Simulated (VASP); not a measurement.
# InP (F-43m) in VASP: relaxation of cell and atoms with PBE

Aim: the relaxation of cell and atoms of InP with PBE.

All numbers are computed with VASP 6.6.1; they aren't measurements. Logs are shortened: lines on timing, memory, paths and dates and some standing lists are left out, and cuts for length are marked.

**1. The cell of the first run**

The structure is cubic, space group F-43m (No. 216). The conventional cell has a = 5.960 Å, b = 5.960 Å, c = 5.960 Å, α = 90.00°, β = 90.00°, γ = 90.00°. Within 3.4 Å of In (site symmetry -43m) lie 4 P at 2.58 Å. Within 3.4 Å of P (site symmetry -43m) lie 4 In at 2.58 Å.

**2. Relaxation of cell and atoms, PBE**

Contents of INCAR:

```
SYSTEM = InP
PREC     = Accurate       ! precision mode
ENCUT    = 500            ! plane-wave cutoff, eV
EDIFF    = 1E-7           ! SCF threshold, eV
ISMEAR   = 0              ! smearing method
SIGMA    = 0.02           ! smearing width, eV
LREAL    = .FALSE.        ! projectors in reciprocal space
LASPH    = .TRUE.         ! aspherical terms in the spheres
NELM     = 120            ! most SCF steps
ALGO     = Normal         ! electronic algorithm
ISIF     = 3              ! what is computed and relaxed
LWAVE    = .FALSE.        ! write WAVECAR
LCHARG   = .FALSE.        ! write CHGCAR
GGA      = PE             ! functional
IBRION   = 2              ! ionic algorithm
NSW      = 100            ! ionic steps
EDIFFG   = -0.002         ! ionic threshold
GGA_COMPAT= .FALSE.      
NELMIN   = 4
```

Contents of KPOINTS:

```
regular mesh
0
G
  10 10 10
  0 0 0
```

Contents of POSCAR:

```
InP
1.0
    0.0000000000      2.9799752438      2.9799752438
    2.9799752438      0.0000000000      2.9799752438
    2.9799752438      2.9799752438      0.0000000000
In P
1 1
Direct
    0.0000000000      0.0000000000      0.0000000000
    0.2500000000      0.2500000000      0.2500000000
```

Potentials or basis: VASP PAW PBE potentials, release 64 (In_d, P).

Run with:

```sh
$ cat potpaw_PBE.64/In_d/POTCAR potpaw_PBE.64/P/POTCAR > POTCAR
$ mpirun -np 1 vasp_std > vasp.out
```

OUTCAR:

```text
SYSTEM = InP
   PREC = Accurate
   ENCUT = 500
   EDIFF = 1E-7
   ISMEAR = 0
   LREAL = .FALSE.
   LASPH = .TRUE.
   NELM = 120
   ISIF = 3
   GGA = PE
   IBRION = 2
   NSW = 100
   EDIFFG = -0.002
   NELMIN = 4

 ion  position               nearest neighbor table
   1  0.000  0.000  0.000-   2 2.58   2 2.58   2 2.58   2 2.58
   2  0.250  0.250  0.250-   1 2.58   1 2.58   1 2.58   1 2.58

  LATTYP: Found a face centered cubic cell.
 ALAT       =     5.9599504876

  Lattice vectors:

 A1 = (   0.0000000000,   2.9799752438,   2.9799752438)
 A2 = (   2.9799752438,   0.0000000000,   2.9799752438)
 A3 = (   2.9799752438,   2.9799752438,   0.0000000000)

Analysis of symmetry for initial positions (statically):
=====================================================================
 Subroutine PRICEL returns:
 Original cell was already a primitive cell.

 Routine SETGRP: Setting up the symmetry group for a
 face centered cubic supercell.

 Subroutine GETGRP returns: Found 24 space group operations
 (whereof 24 operations were pure point group operations)
 out of a pool of 48 trial point group operations.

The static configuration has the point symmetry T_d .

Analysis of symmetry for dynamics (positions and initial velocities):
=====================================================================
 Subroutine PRICEL returns:
 Original cell was already a primitive cell.

 Routine SETGRP: Setting up the symmetry group for a
 face centered cubic supercell.

 Subroutine GETGRP returns: Found 24 space group operations
 (whereof 24 operations were pure point group operations)
 out of a pool of 48 trial point group operations.

The dynamic configuration has the point symmetry T_d .

 Subroutine INISYM returns: Found 24 space group operations
 (whereof 24 operations are pure point group operations),
 and found     1 'primitive' translations

----------------------------------------------------------------------------------------

                                     Primitive cell

  volume of cell :      52.9259

  direct lattice vectors                    reciprocal lattice vectors
     0.000000000  2.979975244  2.979975244    -0.167786629  0.167786629  0.167786629
     2.979975244  0.000000000  2.979975244     0.167786629 -0.167786629  0.167786629
     2.979975244  2.979975244  0.000000000     0.167786629  0.167786629 -0.167786629

  length of vectors
     4.214321405  4.214321405  4.214321405     0.290614966  0.290614966  0.290614966

  position of ions in fractional coordinates (direct lattice)
     0.000000000  0.000000000  0.000000000
     0.250000000  0.250000000  0.250000000

  ion indices of the primitive-cell ions
   primitive index   ion index
                 1           1
                 2           2

----------------------------------------------------------------------------------------

 KPOINTS: regular mesh

Automatic generation of k-mesh.
 Grid dimensions read from file:
 generate k-points for:   10   10   10

 Generating k-lattice:

  Cartesian coordinates                     Fractional coordinates (reciprocal lattice)
    -0.016778663  0.016778663  0.016778663     0.100000000  0.000000000  0.000000000
     0.016778663 -0.016778663  0.016778663     0.000000000  0.100000000  0.000000000
     0.016778663  0.016778663 -0.016778663     0.000000000  0.000000000  0.100000000

  Length of vectors
     0.029061497  0.029061497  0.029061497

  Shift w.r.t. Gamma in fractional coordinates (k-lattice)
     0.000000000  0.000000000  0.000000000

 Subroutine IBZKPT returns following result:
 ===========================================

 Found     47 irreducible k-points:

 Following reciprocal coordinates:
            Coordinates               Weight
  0.000000  0.000000  0.000000      1.000000
  0.100000  0.000000  0.000000      8.000000
  0.200000  0.000000  0.000000      8.000000
  0.300000  0.000000  0.000000      8.000000
  0.400000  0.000000  0.000000      8.000000
  0.500000  0.000000  0.000000      4.000000
[... 16 lines left out ...]
  0.300000  0.300000  0.000000      6.000000
  0.400000  0.300000  0.000000     24.000000
 [... further k-points ...]
   k-points           NKPTS =     47   k-points in BZ     NKDIM =     47   number of bands    NBANDS=     13
   number of dos      NEDOS =    301   number of ions     NIONS =      2
   total plane-waves  NPLWV =  32768
   dimension x,y,z NGX =    32 NGY =   32 NGZ =   32
   dimension x,y,z NGXF=    64 NGYF=   64 NGZF=   64
   ions per type =               1   1
   NGX,Y,Z   is equivalent  to a cutoff of  12.62, 12.62, 12.62 a.u.
   NGXF,Y,Z  is equivalent  to a cutoff of  25.25, 25.25, 25.25 a.u.
 SYSTEM =  InP
   PREC   = accura    normal or accurate (medium, high low for compatibility)
   ISTART =      0    job   : 0-new  1-cont  2-samecut
   ICHARG =      2    charge: 1-file 2-atom 10-const
   ISPIN  =      1    spin polarized calculation?
   LNONCOLLINEAR =      F non collinear calculations
   LSORBIT =      F    spin-orbit coupling
   LASPH  =      T    aspherical Exc in radial PAW
   ENCUT  =  500.0 eV  36.75 Ry    6.06 a.u.   7.68  7.68  7.68*2*pi/ulx,y,z
   NELM   =    120;   NELMIN=  4; NELMDL= -5     # of ELM steps
   EDIFF  = 0.1E-06   stopping-criterion for ELM
   LREAL  =      F    real-space projection
   EDIFFG = -.2E-02   stopping-criterion for IOM
   NSW    =    100    number of steps for IOM
   IBRION =      2    ionic relax: 0-MD 1-quasi-New 2-CG
   NFREE  =      1    steps in history (QN), initial steepest desc. (CG)
   ISIF   =      3    stress and relaxation
   ISYM   =      2    0-nonsym 1-usesym 2-fastsym
   POTIM  = 0.5000    time-step for ionic-motion
   TEBEG  =    0.0;   TEEND  =   0.0 temperature during run
   PSTRESS=    0.0 pullay stress
   NELECT =      18.0000    total number of electrons
   NUPDOWN=      -1.0000    fix difference up-down
   EMIN   =  10.00;   EMAX   =-10.00  energy-range for DOS
   EFERMI =   0.00;   METHOD = LEGACY
   ISMEAR =     0;   SIGMA  =   0.02  broadening in eV -4-tet -1-fermi 0-gaus
   EFERMI_NEDOS =   21; number of points for ismear=-14 and -15
   IALGO  =     38    algorithm
   IMIX   =      4    mixing-type and parameters
     AMIX     =   0.40;   BMIX     =  1.00
     AMIX_MAG =   1.60;   BMIX_MAG =  1.00
  volume/ion in A,a.u.               =      26.46       178.58
  Fermi-wavevector in a.u.,A,eV,Ry     =   1.142728  2.159444 17.766870  1.305828
  Thomas-Fermi vector in A             =   2.279425
   LORBIT       =      0    0 simple, 1 ext, 2 COOP (PROOUT), +10 PAW based schemes
   GGA     = PE    functional components
   LHFCALC =     F    Hartree Fock is set to
   AEXX    =    0.0000 exact exchange contribution
   IVDW    =     0    specifies the selected vdW correction
   LEPSILON=     F    determine dielectric tensor
   LRPA    =     F    only Hartree local field effects (RPA)
 conjugate gradient relaxation of ions
 non-spin polarized calculation
 Gauss-broadening in eV      SIGMA  =   0.02
  energy-cutoff  :      500.00
  volume of cell :       52.93
 maximum number of plane-waves:      1363
   NGX = 15   NGY = 15   NGZ = 15

--------------------------------------- Ionic step        1  -------------------------------------------

 number of electron      18.0000005 magnetization

 Free energy of the ion-electron system (eV)
  ---------------------------------------------------
  ext. energy  EPLUGINS =         0.00000000
  ---------------------------------------------------
  free energy    TOTEN  =        -8.40804539 eV

  energy without entropy =       -8.40804539  energy(sigma->0) =       -8.40804539

------------------------ aborting loop because EDIFF is reached ----------------------------------------

  FORCE on cell =-STRESS in cart. coord.  units (eV):
  Direction    XX          YY          ZZ          XY          YZ          ZX
  --------------------------------------------------------------------------------------
  -------------------------------------------------------------------------------------
  Total       -0.0178955     -0.0178955     -0.0178955      0.0000000      0.0000000      0.0000000
  in kB       -0.5417338     -0.5417338     -0.5417338      0.0000000      0.0000000      0.0000000
  external PRESSURE =      -0.5417338 kB  Pullay stress =       0.0000000 kB

 VOLUME and BASIS-vectors are now :
 -----------------------------------------------------------------------------
  energy-cutoff  :      500.00
  volume of cell :       52.93
      direct lattice vectors                 reciprocal lattice vectors
     0.000000000  2.979975244  2.979975244    -0.167786629  0.167786629  0.167786629
     2.979975244  0.000000000  2.979975244     0.167786629 -0.167786629  0.167786629
     2.979975244  2.979975244  0.000000000     0.167786629  0.167786629 -0.167786629
[... 37 lines left out ...]
 POSITION                                       TOTAL-FORCE (eV/Angst)
 -----------------------------------------------------------------------------------
      2.97869      0.00000      2.97869         0.000000      0.000000      0.000000
      1.48934      1.48934      1.48934        -0.000000     -0.000000     -0.000000
 -----------------------------------------------------------------------------------
    total drift:                               -0.000000     -0.000000     -0.000000

  FREE ENERGIE OF THE ION-ELECTRON SYSTEM (eV)
  ---------------------------------------------------
  free  energy   TOTEN  =        -8.4080549146 eV

  energy  without entropy=       -8.4080549146  energy(sigma->0) =       -8.40805491

--------------------------------------- Ionic step        3  -------------------------------------------

 number of electron      18.0000005 magnetization

 Free energy of the ion-electron system (eV)
  ---------------------------------------------------
  ext. energy  EPLUGINS =         0.00000000
  ---------------------------------------------------
  free energy    TOTEN  =        -8.40805563 eV

  energy without entropy =       -8.40805563  energy(sigma->0) =       -8.40805563

 E-fermi :   4.7646     XC(G=0):  -9.0666

 val. band max:        4.6647885289   @ k =   0.0000   0.0000   0.0000
 cond. band min:       5.1084741417   @ k =   0.0000   0.0000   0.0000
 fundamental gap:      0.4436856128
 Fermi energy:         4.7646473401

 k-point     1 :       0.0000    0.0000    0.0000
  band No.  band energies     occupation
      1      -9.4312      2.00000
      2      -9.4312      2.00000
      3      -9.4312      2.00000
      4      -9.3022      2.00000
      5      -9.3022      2.00000
      6      -6.5270      2.00000
      7       4.6648      2.00000
      8       4.6648      2.00000
      9       4.6648      2.00000
     10       5.1085      0.00000
     11       8.7545      0.00000
     12       8.7545      0.00000
     13       8.7545      0.00000

 k-point     2 :       0.1000    0.0000    0.0000
  band No.  band energies     occupation
      1      -9.4411      2.00000
      2      -9.4271      2.00000
      3      -9.4271      2.00000
      4      -9.3022      2.00000
      5      -9.3022      2.00000
      6      -6.4209      2.00000
      7       3.4776      2.00000
      8       4.5510      2.00000
      9       4.5510      2.00000
     10       5.9626      0.00000
     11       8.7979      0.00000
[... 339 lines left out ...]
 k-point    24 :       0.4000    0.3000    0.0000
  band No.  band energies     occupation
      1      -9.5559      2.00000
      2      -9.3667      2.00000
      3      -9.3640      2.00000
      4      -9.3307      2.00000
      5      -9.2798      2.00000
      6      -4.9914      2.00000
      7       0.0513      2.00000
      8       2.6319      2.00000
      9       2.8801      2.00000
     10       6.9628      0.00000
     11       7.6501      0.00000
     12      11.3747      0.00000
     13      12.0114      0.00000

 [... further k-points ...]
[... 5 lines left out ...]
  --------------------------------------------------------------------------------------
  -------------------------------------------------------------------------------------
  Total        0.0008663      0.0008663      0.0008663      0.0000000      0.0000000     -0.0000000
  in kB        0.0262521      0.0262521      0.0262521      0.0000000      0.0000000     -0.0000000
  external PRESSURE =       0.0262521 kB  Pullay stress =       0.0000000 kB

 VOLUME and BASIS-vectors are now :
 -----------------------------------------------------------------------------
  energy-cutoff  :      500.00
  volume of cell :       52.87
      direct lattice vectors                 reciprocal lattice vectors
     0.000000000  2.978952974  2.978952974    -0.167844207  0.167844207  0.167844207
     2.978952974  0.000000000  2.978952974     0.167844207 -0.167844207  0.167844207
     2.978952974  2.978952974  0.000000000     0.167844207  0.167844207 -0.167844207

 POSITION                                       TOTAL-FORCE (eV/Angst)
 -----------------------------------------------------------------------------------
      0.00000      0.00000      0.00000        -0.000000      0.000000     -0.000000
      1.48948      1.48948      1.48948         0.000000     -0.000000      0.000000
 -----------------------------------------------------------------------------------
    total drift:                               -0.000000     -0.000000     -0.000000

  FREE ENERGIE OF THE ION-ELECTRON SYSTEM (eV)
  ---------------------------------------------------
  free  energy   TOTEN  =        -8.4080556348 eV

  energy  without entropy=       -8.4080556348  energy(sigma->0) =       -8.40805563

 reached required accuracy - stopping structural energy minimisation
```

It took 50 s on 1 thread of Intel Xeon (Emerald Rapids), shared host; peak memory 0.2 GiB.

What came out:

| Quantity | Value |
| --- | --- |
| Free energy | -8.4081 eV |
| Relaxed volume | 26.44 Å³/atom |
| Relaxed cell | a = 4.213 Å, b = 4.213 Å, c = 4.213 Å, α = 60.00°, β = 60.00°, γ = 60.00° |
| Space group after relaxing (to 0.1 Å) | F-43m (No. 216) |
| Energy gained by relaxing | 0.0 meV/atom |
| Ionic steps | 3 |
| Pressure after relaxing | 0.0 GPa |
| Band gap on the k mesh | 0.44 eV |

Final structure:
```yaml
crystal:
  lattice:
    - [0.00000, 2.97895, 2.97895]
    - [2.97895, 0.00000, 2.97895]
    - [2.97895, 2.97895, 0.00000]
  atoms:
    - { symbol: In, position: [0.00000, 0.00000, 0.00000] }
    - { symbol: P, position: [0.25000, 0.25000, 0.25000] }
```

Caveat: semilocal functionals underestimate gaps, and a narrow one can read as zero; spin-orbit coupling is left out, which moves the levels of the heavy elements.
